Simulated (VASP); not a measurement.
# GeCN2: single point with PBE

Crystal: GeCN2.

```
CELL_PARAMETERS angstrom
1.79379 1.03565 4.92196
-1.79379 1.03565 4.92196
0.00000 -2.07129 4.92196
ATOMIC_POSITIONS crystal
Ge 0.00000 0.00000 0.00000
N 0.58390 0.58390 0.58390
N 0.41610 0.41610 0.41610
C 0.50000 0.50000 0.50000
```

- Program: VASP 6.6.1
- Task: single point
- Functional: PBE
- Potentials or basis: VASP PAW PBE potentials, release 64 (Ge_d, N, C)
- Cutoff: 600 eV
- k mesh: 5 × 5 × 5
- Occupations: fermi-dirac, width 0.03 eV
- Spin: no spin polarisation

* Pressure: 0.0 GPa
* Largest force: 0.074 eV/Å
* Band gap on the k mesh: 1.44 eV (least direct gap 2.21 eV)

Forces in eV/Å, atoms in the order of the input:
```
Ge   0.000  0.000  0.000
N    0.000  0.000  0.074
N    0.000  0.000 -0.074
C    0.000  0.000  0.000
```

Stress tensor (GPa, compression positive):
```
-0.19  0.00  0.00
 0.00 -0.19  0.00
 0.00  0.00  0.34
```

Levels at points of the mesh, in eV from the valence-band top:
| k point | band 12 | band 13 | band 14 | band 15 | band 16 | band 17 |
| --- | --- | --- | --- | --- | --- | --- |
| (0.00, 0.00, 0.00) | -1.88 | -1.64 | -1.64 | 2.77 | 3.51 | 3.51 |

Run time: 100 s on 1 thread of Oxide Virtual Turin-like Processor (shared host), peak memory 0.29 GiB.

A k mesh can miss the band edges.
